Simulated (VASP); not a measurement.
Runs of VASP 6.6.1 on RaTe. The structure is that of space group P-6m2 (No. 187), or close to it. The cells are those of the table. 

```csv
task,level,cell,k mesh,cutoff (eV),gap on the mesh (eV),pressure (GPa)
single point,PBE,"a = 4.941, b = 4.941, c = 4.525 Å, angles 90.0, 90.0, 120.0°, 2 atoms",4 × 4 × 4,520,1.58,0.0
single point,r2SCAN,"a = 4.934, b = 4.934, c = 4.519 Å, angles 90.0, 90.0, 120.0°, 2 atoms",6 × 6 × 6,520,1.99,0.1
single point,PBE,"a = 5.171, b = 5.171, c = 5.046 Å, angles 90.0, 90.0, 120.0°, 2 atoms",4 × 4 × 4,520,(a),-3.5
relaxation of shape and atoms at fixed volume,PBE,"relaxed from a = 4.949, b = 4.949, c = 4.509 Å, angles 90.0, 90.0, 120.0°, 2 atoms",4 × 4 × 4,600,1.58,0.0
single point,r2SCAN,"a = 4.939, b = 4.939, c = 4.523 Å, angles 90.0, 90.0, 120.0°, 2 atoms",6 × 6 × 6,520,1.99,0.0
```

Alike in all rows: potentials or basis VASP PAW PBE potentials, release 64 (Ra_sv, Te); no spin polarisation; smearing gaussian 0.05 eV.

Problem. Fill in the values left out.

Solution. (a) 1.22.

Caveats: spin-orbit coupling is left out, which moves the levels of the heavy elements; the PAW data sets were made with another functional, which shifts forces and pressure a little (at least some runs); the cell stands under tension (at least some runs).

A k mesh can miss the band edges, and the runs leave out spin-orbit coupling on Ra, Te.

Wall time of the runs with 2 atoms in the input: PBE single point (2 runs), 17 s each; PBE cell relaxation, 31 s; r2SCAN single point (2 runs), 2.1 min each. They ran on one MPI rank of AMD EPYC 9R45 (Zen 5). Launch command: `mpirun -np 1 vasp_std > vasp.out`. Each time covers all that its run computed. The hosts were shared with other jobs.
